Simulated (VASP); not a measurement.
# W: electric field gradients with PBE

The system is W.

```
CELL_PARAMETERS angstrom
0.00000 2.01824 2.01824
2.01824 0.00000 2.01824
2.01824 2.01824 0.00000
ATOMIC_POSITIONS crystal
W 0.00000 0.00000 0.00000
```

This isn't the form of W at room conditions, which is bcc.

| Quantity | Value |
| --- | --- |
| Program | VASP 6.6.1 |
| Task | electric field gradients |
| Functional | PBE |
| Potentials or basis | VASP PAW PBE potentials, release 64 (W_sv) |
| Cutoff | 520 eV |
| k mesh | 12 × 12 × 12 |
| Occupations | fermi-dirac, width 0.05 eV |
| Spin | no spin polarisation |
| Dipole correction | no |
| Further INCAR settings | ALGO = Normal; EDIFF = 1e-08; NBANDS = 13 |

```json
{"Pressure": "0.1 GPa", "Band gap on the k mesh": "zero (bands 7 and 8 overlap by 3.59 eV)", "Largest electric field gradient by atom": "zero within the noise of the run"}
```

Levels at points of the mesh, in eV from the Fermi level:
```
           k point  band 3  band 4  band 5  band 6  band 7  band 8  band 9  band 10  band 11  band 12
(0.00, 0.00, 0.00)  -37.32  -37.32   -9.01   -0.58   -0.58   -0.58    2.54     2.54    12.75    17.97
(0.50, 0.00, 0.00)  -37.48  -37.48   -5.62   -0.80   -0.80    0.60    5.01     5.01    10.24    12.39
(0.50, 0.50, 0.00)  -37.74  -37.74   -5.50   -4.53    3.01    4.98    5.74     5.74    11.70    11.70
```

It took 14 s on 1 thread of Intel Xeon 8259CL, with other jobs on the host, peak memory 0.15 GiB.

Caveat: spin-orbit coupling is left out, which moves the levels of the heavy elements.
